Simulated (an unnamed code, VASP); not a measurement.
**MgZr2O3 in VASP and in the unnamed code**

```xyz
6
Lattice="-1.7876 1.7876 6.7096 1.7876 -1.7876 6.7096 1.7876 1.7876 -6.7096" Properties=species:S:1:pos:R:3 pbc="T T T"
Mg    0.0000    0.0000    0.0000
Zr    0.0000    0.0000    8.8492
Zr    0.0000    0.0000    4.5699
O     0.0000    1.7876    3.3548
O     0.0000    0.0000    6.7096
O     1.7876    0.0000    3.3548
```

Change from the starting cell: species swapped into the CsLi2F3 type (I4/mmm, No. 139).

Alike in both runs: functional PBE; k mesh 12 × 12 × 12; occupations gaussian, width 0.1 eV; no spin polarisation.

The unnamed code relaxed the structure, and its values are those at the end. VASP's run is a single point on that final structure, the one shown.

```csv
,VASP,unnamed code
version,VASP 6.6.1,unnamed code
potentials or method,"VASP PAW PBE potentials, release 64 (Mg, Zr_sv, O)","scalar-relativistic, plane waves, PAW"
plane-wave cutoff (eV),520,420
valence electrons in the cell,44,52
```

The unnamed code gave:

| Property | Result |
| --- | --- |
| gap on the k mesh at the Fermi level (eV) | none |
| pressure (GPa) | 0.0 |
| rms of the force components (eV/Å) | 0.000 |

Task: What did VASP give for the same quantities?

Result: gap on the k mesh at the Fermi level (eV): none; pressure (GPa): 0.1; rms of the force components (eV/Å): 0.009.

A gap of «none» marks a metal or a gap that the smearing closes. The functional is the same, so the differences come from potentials, cutoffs and numerics. VASP's potentials hold 44 valence electrons a cell and the unnamed code's 52, so a difference there can come from the potentials and not from the codes.

Cost of the runs:

|  | VASP | unnamed code |
| --- | --- | --- |
| wall time | not given | 137 s |
| run on | 1 core | 1 thread |
| processor | Intel Xeon Platinum 8375C (Ice Lake) | Intel Xeon at 2.7 GHz |
| launch command | `mpirun -np 1 vasp_std > vasp.out` | `dft run input.yaml --threads 1 --pin off --max-ram 2560MiB --backend cpu --events-out ev --progress --plain --runs-dir out` |

Each run was timed once on a shared host, so it is rough. The unnamed code's time covers its whole relaxation, of 5 steps. The unnamed code was a development build.
